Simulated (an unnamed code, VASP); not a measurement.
# Two plane-wave programs on Cs3Ga

```
CELL_PARAMETERS angstrom
6.47234 0.00000 0.00000
0.00000 6.47234 0.00000
0.00000 0.00000 6.47234
ATOMIC_POSITIONS crystal
Cs 0.00000 0.50000 0.50000
Cs 0.50000 0.00000 0.50000
Cs 0.50000 0.50000 0.00000
Ga 0.00000 0.00000 0.00000
```

Alike in both runs: functional PBE; k mesh 4 × 4 × 4; occupations gaussian, width 0.1 eV; no spin polarisation.

The unnamed code relaxed the structure, and its values are those at the end. VASP's run is a single point on that final structure, the one shown.

```csv
,VASP,unnamed code
version,VASP 6.6.1,unnamed code
potentials or method,"VASP PAW PBE potentials, release 64 (Cs_sv, Ga_d)","scalar-relativistic, plane waves, PAW"
plane-wave cutoff (eV),520,420
valence electrons in the cell,40,40
```

|  | VASP | unnamed code | unnamed code less VASP |
| --- | --- | --- | --- |
| gap on the k mesh at the Fermi level (eV) | none | none | - |
| pressure (GPa) | 0.0 | 0.0 | +0.01 |

A gap of «none» marks a metal or a gap that the smearing closes. With one functional, cell and mesh, what is left measures potentials, basis and numerics.

Neither program's run includes spin-orbit coupling.

Cost of the runs:

- unnamed code: 44 s of wall time on 1 thread of an Arm Neoverse V1, started by `dft run input.yaml --threads 1 --pin off --max-ram 2560MiB --backend cpu --events-out ev --progress --plain --runs-dir out`.

Each run was timed once on a shared host, so it is rough. The unnamed code's time covers its whole relaxation, of 9 steps. The unnamed code was a development build.
